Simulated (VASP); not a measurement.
Crystal: MnS.

```
CELL_PARAMETERS angstrom
3.09904 0.00000 0.00000
0.00000 3.09904 0.00000
0.00000 0.00000 3.09904
ATOMIC_POSITIONS crystal
Mn 0.50000 0.50000 0.50000
S 0.00000 0.00000 0.00000
```

Base run:

* Program: VASP 6.6.1
* Functional: PBEsol
* Dispersion: D3(BJ)
* Potentials or basis: VASP PAW PBE potentials, release 64 (Mn_pv, S)
* Cutoff: 500 eV
* k mesh: 9 × 9 × 9
* Occupations: fermi-dirac, width 0.05 eV
* Spin: collinear spin, ferromagnetic start
* Starting moments: [2.8, 0.0] μB
* Hubbard terms: Mn d U = 3.0 eV

Its results: pressure 6.2 GPa; net moment 4.66 μB per cell; site moments Mn +4.36; S +0.07 μB.

Task: The run is repeated on the same cell with these changes: hubbard terms from Mn d U = 3.0 eV to Mn d U = 4.5 eV. What comes out?

Result: Pressure 9.8 GPa; net moment 4.79 μB per cell; site moments Mn +4.48; S +0.07 μB.

Caveats: three body term missing; the cell stands under pressure; the PAW data sets were made with another functional, which shifts forces and pressure a little; a cell with one magnetic atom can't hold antiferromagnetic order, which such compounds often take.

Of two timed runs behind this (PBEsol+D3(BJ)+U single point; inputs of 2 atoms), the shorter took 28 s of wall time and the longer 30 s, on one MPI rank of Intel Xeon 8481C. Launch command: `mpirun -np 1 vasp_std > vasp.out`. The hosts were shared, so the times are rough.
